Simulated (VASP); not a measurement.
# CdSnO2 (P4/mmm) in VASP: a series of runs, part 2 of 2

VASP 6.6.1. The steps go on from the part before.

### 3 Single point, PBE

This run uses another cell than the first one, of 14.62 Å³/atom.

Contents of INCAR:

```
SYSTEM = CdSnO2
PREC = Accurate
ENCUT = 700
EDIFF = 1E-6
ISMEAR = 0
SIGMA = 0.15
LREAL = .FALSE.
LASPH = .TRUE.
NELM = 120
ALGO = Normal
ISIF = 2
LWAVE = .FALSE.
LCHARG = .TRUE.
GGA = PE
LELF = .TRUE.
LVHAR = .TRUE.
NBANDS = 31
GGA_COMPAT = .FALSE.
```

Contents of KPOINTS:

```
Automatic mesh
0
G
  3 3 4
  0 0 0
```

Contents of POSCAR:

```
CdSnO2
1.0
    4.3654592852      0.0000000000      0.0000000000
    0.0000000000      4.3654592852      0.0000000000
    0.0000000000      0.0000000000      3.0690686848
Cd Sn O
1 1 2
Direct
    0.5000000000      0.5000000000      0.5000000000
    0.0000000000      0.0000000000      0.0000000000
    0.0000000000      0.5000000000      0.0000000000
    0.5000000000      0.0000000000      0.0000000000
```

Potentials or basis: VASP PAW PBE potentials, release 64 (Cd_sv_GW, Sn_d, O).

On the command line:

```
> cat potpaw_PBE.64/Cd_sv_GW/POTCAR potpaw_PBE.64/Sn_d/POTCAR potpaw_PBE.64/O/POTCAR > POTCAR
> mpirun -np 1 vasp_std > vasp.out
```

OUTCAR:

```text
SYSTEM = CdSnO2
   PREC = Accurate
   ENCUT = 700
   EDIFF = 1E-6
   ISMEAR = 0
   LREAL = .FALSE.
   LASPH = .TRUE.
   NELM = 120
   ISIF = 2
   GGA = PE

 ion  position               nearest neighbor table
   1  0.500  0.500  0.500-
   2  0.000  0.000  0.000-   3 2.18   4 2.18   3 2.18   4 2.18
   3  0.000  0.500  0.000-   2 2.18   2 2.18
   4  0.500  0.000  0.000-   2 2.18   2 2.18

  LATTYP: Found a simple tetragonal cell.
 ALAT       =     4.3654592852
 C/A-ratio  =     0.7030345456

  Lattice vectors:

 A1 = (   4.3654592852,   0.0000000000,   0.0000000000)
 A2 = (   0.0000000000,   4.3654592852,   0.0000000000)
 A3 = (   0.0000000000,   0.0000000000,   3.0690686848)

Analysis of symmetry for initial positions (statically):
=====================================================================
 Subroutine PRICEL returns:
 Original cell was already a primitive cell.

 Routine SETGRP: Setting up the symmetry group for a
 simple tetragonal supercell.

 Subroutine GETGRP returns: Found 16 space group operations
 (whereof 16 operations were pure point group operations)
 out of a pool of 16 trial point group operations.

The static configuration has the point symmetry D_4h.

Analysis of symmetry for dynamics (positions and initial velocities):
=====================================================================
 Subroutine PRICEL returns:
 Original cell was already a primitive cell.

 Routine SETGRP: Setting up the symmetry group for a
 simple tetragonal supercell.

 Subroutine GETGRP returns: Found 16 space group operations
 (whereof 16 operations were pure point group operations)
 out of a pool of 16 trial point group operations.

The dynamic configuration has the point symmetry D_4h.

 Subroutine INISYM returns: Found 16 space group operations
 (whereof 16 operations are pure point group operations),
 and found     1 'primitive' translations

----------------------------------------------------------------------------------------

                                     Primitive cell

  volume of cell :      58.4880

  direct lattice vectors                    reciprocal lattice vectors
     4.365459285  0.000000000  0.000000000     0.229070972  0.000000000  0.000000000
     0.000000000  4.365459285  0.000000000     0.000000000  0.229070972  0.000000000
     0.000000000  0.000000000  3.069068685     0.000000000  0.000000000  0.325831743

  length of vectors
     4.365459285  4.365459285  3.069068685     0.229070972  0.229070972  0.325831743

  position of ions in fractional coordinates (direct lattice)
     0.500000000  0.500000000  0.500000000
     0.000000000  0.000000000  0.000000000
     0.000000000  0.500000000  0.000000000
     0.500000000  0.000000000  0.000000000

  ion indices of the primitive-cell ions
   primitive index   ion index
                 1           1
                 2           2
                 3           3
                 4           4

----------------------------------------------------------------------------------------

 KPOINTS: Automatic mesh

Automatic generation of k-mesh.
 Grid dimensions read from file:
 generate k-points for:    3    3    4

 Generating k-lattice:

  Cartesian coordinates                     Fractional coordinates (reciprocal lattice)
     0.076356991  0.000000000  0.000000000     0.333333333  0.000000000  0.000000000
     0.000000000  0.076356991  0.000000000     0.000000000  0.333333333  0.000000000
     0.000000000  0.000000000  0.081457936     0.000000000  0.000000000  0.250000000

  Length of vectors
     0.076356991  0.076356991  0.081457936

  Shift w.r.t. Gamma in fractional coordinates (k-lattice)
     0.000000000  0.000000000  0.000000000

 Subroutine IBZKPT returns following result:
 ===========================================

 Found      9 irreducible k-points:

 Following reciprocal coordinates:
            Coordinates               Weight
  0.000000  0.000000  0.000000      1.000000
  0.333333  0.000000  0.000000      4.000000
  0.333333  0.333333  0.000000      4.000000
  0.000000  0.000000  0.250000      2.000000
  0.333333  0.000000  0.250000      8.000000
  0.333333  0.333333  0.250000      8.000000
  0.000000  0.000000  0.500000      1.000000
  0.333333  0.000000  0.500000      4.000000
  0.333333  0.333333  0.500000      4.000000
   k-points           NKPTS =      9   k-points in BZ     NKDIM =      9   number of bands    NBANDS=     31
   number of dos      NEDOS =    301   number of ions     NIONS =      4
   total plane-waves  NPLWV =  44800
   dimension x,y,z NGX =    40 NGY =   40 NGZ =   28
   dimension x,y,z NGXF=    80 NGYF=   80 NGZF=   56
   ions per type =               1   1   2
   NGX,Y,Z   is equivalent  to a cutoff of  15.23, 15.23, 15.17 a.u.
   NGXF,Y,Z  is equivalent  to a cutoff of  30.47, 30.47, 30.33 a.u.
 SYSTEM =  CdSnO2
   PREC   = accura    normal or accurate (medium, high low for compatibility)
   ISTART =      0    job   : 0-new  1-cont  2-samecut
   ICHARG =      2    charge: 1-file 2-atom 10-const
   ISPIN  =      1    spin polarized calculation?
   LNONCOLLINEAR =      F non collinear calculations
   LSORBIT =      F    spin-orbit coupling
   LASPH  =      T    aspherical Exc in radial PAW
   ENCUT  =  700.0 eV  51.45 Ry    7.17 a.u.   9.42  9.42  6.62*2*pi/ulx,y,z
   NELM   =    120;   NELMIN=  2; NELMDL= -5     # of ELM steps
   EDIFF  = 0.1E-05   stopping-criterion for ELM
   LREAL  =      F    real-space projection
   EDIFFG = 0.1E-04   stopping-criterion for IOM
   NSW    =      0    number of steps for IOM
   IBRION =     -1    ionic relax: 0-MD 1-quasi-New 2-CG
   NFREE  =      0    steps in history (QN), initial steepest desc. (CG)
   ISIF   =      2    stress and relaxation
   ISYM   =      2    0-nonsym 1-usesym 2-fastsym
   POTIM  = 0.5000    time-step for ionic-motion
   TEBEG  =    0.0;   TEEND  =   0.0 temperature during run
   PSTRESS=    0.0 pullay stress
   NELECT =      46.0000    total number of electrons
   NUPDOWN=      -1.0000    fix difference up-down
   EMIN   =  10.00;   EMAX   =-10.00  energy-range for DOS
   EFERMI =   0.00;   METHOD = LEGACY
   ISMEAR =     0;   SIGMA  =   0.15  broadening in eV -4-tet -1-fermi 0-gaus
   EFERMI_NEDOS =   21; number of points for ismear=-14 and -15
   IALGO  =     38    algorithm
   IMIX   =      4    mixing-type and parameters
     AMIX     =   0.40;   BMIX     =  1.00
     AMIX_MAG =   1.60;   BMIX_MAG =  1.00
  volume/ion in A,a.u.               =      14.62        98.67
  Fermi-wavevector in a.u.,A,eV,Ry     =   1.511142  2.855644 31.069586  2.283550
  Thomas-Fermi vector in A             =   2.621238
   LORBIT       =      0    0 simple, 1 ext, 2 COOP (PROOUT), +10 PAW based schemes
   GGA     = PE    functional components
   LHFCALC =     F    Hartree Fock is set to
   AEXX    =    0.0000 exact exchange contribution
   IVDW    =     0    specifies the selected vdW correction
   LEPSILON=     F    determine dielectric tensor
   LRPA    =     F    only Hartree local field effects (RPA)
 non-spin polarized calculation
 Gauss-broadening in eV      SIGMA  =   0.15
  energy-cutoff  :      700.00
  volume of cell :       58.49
 maximum number of plane-waves:      2479
 NGX is ok and might be reduce to    40
   NGX = 19   NGY = 19   NGZ = 13

 number of electron      46.0000017 magnetization

 Free energy of the ion-electron system (eV)
  ---------------------------------------------------
  ext. energy  EPLUGINS =         0.00000000
  ---------------------------------------------------
  free energy    TOTEN  =       -17.64531854 eV

  energy without entropy =      -17.63494138  energy(sigma->0) =      -17.64012996

 E-fermi :   6.9984     XC(G=0): -11.3508

 val. band max:        6.9123599485   @ k =   0.3333   0.0000   0.5000
 cond. band min:       7.2065580006   @ k =   0.0000   0.0000   0.2500
 fundamental gap:      0.2941980521
 Fermi energy:         6.9983571432

 k-point     1 :       0.0000    0.0000    0.0000
  band No.  band energies     occupation
      1     -95.8885      2.00000
      2     -56.9857      2.00000
      3     -56.9367      2.00000
      4     -56.9367      2.00000
      5     -14.4533      2.00000
      6     -14.2458      2.00000
[... 295 lines left out ...]
     30      14.8593      0.00000
     31      18.7098      0.00000

------------------------ aborting loop because EDIFF is reached ----------------------------------------

  FORCE on cell =-STRESS in cart. coord.  units (eV):
  Direction    XX          YY          ZZ          XY          YZ          ZX
  --------------------------------------------------------------------------------------
  -------------------------------------------------------------------------------------
  Total        0.1149106      0.1149106     -0.2048204      0.0000000      0.0000000      0.0000000
  in kB        3.1477776      3.1477776     -5.6107035      0.0000000      0.0000000      0.0000000
  external PRESSURE =       0.2282839 kB  Pullay stress =       0.0000000 kB

 VOLUME and BASIS-vectors are now :
 -----------------------------------------------------------------------------
  energy-cutoff  :      700.00
  volume of cell :       58.49
      direct lattice vectors                 reciprocal lattice vectors
     4.365459285  0.000000000  0.000000000     0.229070972  0.000000000  0.000000000
     0.000000000  4.365459285  0.000000000     0.000000000  0.229070972  0.000000000
     0.000000000  0.000000000  3.069068685     0.000000000  0.000000000  0.325831743

 POSITION                                       TOTAL-FORCE (eV/Angst)
 -----------------------------------------------------------------------------------
      2.18273      2.18273      1.53453         0.000000      0.000000      0.000000
      0.00000      0.00000      0.00000         0.000000      0.000000      0.000000
      0.00000      2.18273      0.00000         0.000000      0.000000      0.000000
      2.18273      0.00000      0.00000         0.000000      0.000000      0.000000
 -----------------------------------------------------------------------------------
    total drift:                                0.000000      0.000000     -0.000000

  FREE ENERGIE OF THE ION-ELECTRON SYSTEM (eV)
  ---------------------------------------------------
  free  energy   TOTEN  =       -17.6453185425 eV

  energy  without entropy=      -17.6349413770  energy(sigma->0) =      -17.64012996
```

OSZICAR:

```text
N       E                     dE             d eps       ncg     rms          rms(c)
DAV:   1     0.881504263323E+03    0.88150E+03   -0.29040E+04   634   0.269E+03
DAV:   2     0.107729177323E+03   -0.77378E+03   -0.71408E+03   558   0.842E+02
DAV:   3    -0.136726772160E+02   -0.12140E+03   -0.11671E+03   773   0.316E+02
DAV:   4    -0.214784834629E+02   -0.78058E+01   -0.77728E+01   742   0.891E+01
DAV:   5    -0.218166449414E+02   -0.33816E+00   -0.33808E+00   779   0.215E+01    0.135E+01
DAV:   6    -0.177492474879E+02    0.40674E+01   -0.12956E+01   976   0.807E+01    0.119E+01
DAV:   7    -0.177260865978E+02    0.23161E-01   -0.26474E+00   621   0.130E+01    0.740E+00
DAV:   8    -0.176886939790E+02    0.37393E-01   -0.73665E-01   904   0.859E+00    0.158E+00
DAV:   9    -0.176455803993E+02    0.43114E-01   -0.16458E-01   873   0.428E+00    0.378E-01
DAV:  10    -0.176455704813E+02    0.99180E-05   -0.14912E-02   677   0.928E-01    0.169E-01
DAV:  11    -0.176453098450E+02    0.26064E-03   -0.13146E-03   916   0.375E-01    0.309E-02
DAV:  12    -0.176453175818E+02   -0.77368E-05   -0.10172E-04   740   0.950E-02    0.311E-02
DAV:  13    -0.176453187799E+02   -0.11981E-05   -0.32541E-06   686   0.204E-02    0.107E-02
DAV:  14    -0.176453185425E+02    0.23742E-06   -0.13471E-06   398   0.154E-02
   1 F= -.17645319E+02 E0= -.17640130E+02  d E =-.103772E-01
```

stdout:

```text
POSCAR found type information on POSCAR CdSnO
 POSCAR found :  3 types and       4 ions
 scaLAPACK will be used
 LDA part: xc-table for (Slater+PW92), standard interpolation
 POSCAR, INCAR and KPOINTS ok, starting setup
 FFT: planning ... GRIDC
 FFT: planning ... GRID_SOFT
 FFT: planning ... GRID
 WAVECAR not read
 entering main loop
```

Wall time 25 s (1 thread of AMD EPYC 7R13 (Zen 3), shared host); peak memory 0.19 GiB.

What came out:

```
Free energy            : -17.6453 eV
Pressure               : 0.0 GPa
Band gap on the k mesh : zero (bands 23 and 24 overlap by 1.25 eV)
```

Levels at points of the mesh, in eV from the Fermi level:
```csv
k point,band 19,band 20,band 21,band 22,band 23,band 24,band 25,band 26,band 27,band 28
"(0.00, 0.00, 0.00)",-5.35,-3.25,-3.25,-2.54,-1.83,-1.34,5.96,5.96,9.52,9.71
"(0.00, 0.00, 0.50)",-5.06,-2.92,-2.35,-2.35,-1.62,0.81,2.65,4.02,4.82,4.82
```

Caveat: the k points lie up to 0.51 Å⁻¹ apart, too coarse for converged energies and pressures of a metal; spin-orbit coupling is left out, which moves the levels of the heavy elements.

The gap in the log of VASP goes by the Fermi energy; the results here count the filled bands.